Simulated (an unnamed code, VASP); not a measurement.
ZnCd3SO in VASP and in the unnamed code

```
Zn Cd S O
1.0
     5.24821    0.00000    0.00000
     0.00000    5.24821    0.00000
     0.00000    0.00000    5.27924
Zn Cd S O
1 3 1 1
Direct
  0.00000 0.00000 0.50000
  0.00000 0.50000 0.50000
  0.50000 0.00000 0.50000
  0.00000 0.00000 0.00000
  0.50000 0.50000 0.50000
  0.50000 0.50000 0.00000
```

Alike in both runs: task relaxation of cell and atoms; functional PBE; k mesh 4 × 4 × 4; occupations gaussian, width 0.1 eV; no spin polarisation.

|  | VASP | unnamed code |
| --- | --- | --- |
| version | VASP 6.6.1 | unnamed code |
| potentials or method | VASP PAW PBE potentials, release 64 (Zn, Cd, S, O) | scalar-relativistic, plane waves, PAW |
| plane-wave cutoff (eV) | 600 | 420 |
| valence electrons in the cell | 60 | 84 |

|  | VASP | unnamed code | unnamed code less VASP |
| --- | --- | --- | --- |
| gap on the k mesh at the Fermi level, each at its own relaxed structure (eV) | none | none | - |
| relaxed volume (Å³/atom) | 23.33 | 23.17 | -0.159 |
| relaxed length of the cell vector where the two differ most in proportion (Å) | 5.373 | 5.358 | -0.0150 |

A gap of «none» marks a metal or a gap that the smearing closes. VASP's potentials hold 60 valence electrons a cell and the unnamed code's 84, so a difference there can come from the potentials and not from the codes.

Run times:

- unnamed code: 29 s of wall time on 1 thread of an Intel Xeon 6975P-C (Granite Rapids), started by `dft run input.yaml --threads 1 --pin off --max-ram 2560MiB --backend cpu --events-out ev --progress --plain --runs-dir out`.

Each time is that of a single run on a host shared with other jobs, which can slow it. The unnamed code's time covers its whole relaxation, of 5 steps. The unnamed code was a development build. These times show the scale of the cost.
